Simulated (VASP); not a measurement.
Wanted: the native input for a VASP 6.6.1 run.

```yaml
Task: single point
Functional: LDA
Potentials_or_basis: VASP PAW LDA potentials, release 64 (Zr_sv, O)
Cutoff: 600 eV
k_mesh: 6 × 6 × 2
Occupations: gaussian, width 0.02 eV
Spin: no spin polarisation
Dipole_correction: no
Further_INCAR_settings: ALGO = Normal; EDIFF = 1e-06; NBANDS = 60
```

The structure of ZrO2 lies in POSCAR:

```
ZrO2
1.0
    3.7920413194      0.0000000000      0.0000000000
    0.0000000000      3.7920413194      0.0000000000
    0.0000000000      0.0000000000     11.2581750401
Zr O
4 8
Direct
    0.0000000000      0.0000000000      0.0000000000
    0.0000000000      0.5000000000      0.2500000000
    0.5000000000      0.5000000000      0.5000000000
    0.5000000000      0.0000000000      0.7500000000
    0.5000000000      0.5000000000      0.3064388588
    0.0000000000      0.0000000000      0.1935611412
    0.0000000000      0.5000000000      0.4435611412
    0.0000000000      0.5000000000      0.0564388588
    0.0000000000      0.0000000000      0.8064388588
    0.5000000000      0.5000000000      0.6935611412
    0.5000000000      0.0000000000      0.9435611412
    0.5000000000      0.0000000000      0.5564388588
```

This cell differs from its parent crystal: biaxial strain in the a-b plane: -4.5 %, then relaxed in part.

One way to write it, as run:

INCAR

```
SYSTEM = ZrO2
PREC = Accurate
ENCUT = 600
EDIFF = 1E-6
ISMEAR = 0
SIGMA = 0.02
LREAL = .FALSE.
LASPH = .TRUE.
NELM = 120
ALGO = Normal
ISIF = 2
LWAVE = .FALSE.
LCHARG = .TRUE.
GGA = CA
LELF = .TRUE.
LVHAR = .TRUE.
NBANDS = 60
GGA_COMPAT = .FALSE.
```

KPOINTS

```
regular mesh
0
G
  6 6 2
  0 0 0
```

Potentials or basis: VASP PAW LDA potentials, release 64 (Zr_sv, O).

Run with:

```bash
$ cat potpaw_LDA.64/Zr_sv/POTCAR potpaw_LDA.64/O/POTCAR > POTCAR
$ mpirun -np 1 vasp_std > vasp.out
```

It gave:

The pressure is 8.6 GPa and the largest force is 0.008 eV/Å. The band gap on the k mesh is 4.52 eV.

Caveat: the cell differs from its parent crystal (biaxial strain in the a-b plane: -4.5 %, then relaxed in part); the stress differs along the axes, from 0 to 13 GPa.

It took 4.1 min on 1 thread of Oxide Virtual Turin-like Processor, with other jobs on the host, peak memory 0.29 GiB.
